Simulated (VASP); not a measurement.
Runs of VASP 6.6.1 on ZrN. Symmetry: Fm-3m, No. 225, cubic system. Conventional cell: a = 4.600 Å, b = 4.600 Å, c = 4.600 Å, α = 90.00°, β = 90.00°, γ = 90.00°. Within 3.0 Å of Zr (site symmetry m-3m) lie 6 N at 2.30 Å. Within 3.0 Å of N (site symmetry m-3m) lie 6 Zr at 2.30 Å. 

```tsv
level	potentials or basis	cutoff (eV)	gap on the mesh (eV)	pressure (GPa)
BLYP	VASP PAW PBE potentials, release 64 (Zr_sv, N)	600	none	(b)
PBE	VASP PAW PBE potentials, release 64 (Zr_sv, N)	600	none	-0.7
r2SCAN	VASP PAW PBE potentials, release 64 (Zr_sv, N)	660	none	-2.0
RPBE	VASP PAW PBE potentials, release 64 (Zr_sv, N)	600	none	(a)
LDA	VASP PAW LDA potentials, release 64 (Zr_sv, N)	600	none	-12.0
```

Alike in all rows: task single point; no spin polarisation; cell as given; k mesh 11 × 11 × 11; smearing methfessel-paxton 0.05 eV.

Question: Fill in the values left out.

Answer: (a) 3.1; (b) 8.0.

Caveats: an odd number of electrons without spin polarisation forces a metal; a magnetic or distorted state may lie lower; the PAW data sets were made with another functional, which shifts forces and pressure a little (at least some runs); the cell stands under pressure (at least some runs); the cell stands under tension (at least some runs).

A k mesh can miss the band edges, and the runs leave out spin-orbit coupling on Zr.

A gap of «none» marks levels without a gap at the run's occupations.

Wall time of the runs with 2 atoms in the input: LDA single point, 17 s; PBE single point, 23 s; RPBE single point, 24 s; BLYP single point, 28 s; r2SCAN single point, 78 s. They ran on one MPI rank of Intel Xeon 8259CL. Launch command: `mpirun -np 1 vasp_std > vasp.out`. The times give a sense of scale, and aren't a controlled comparison. The hosts were shared, so the times are rough.
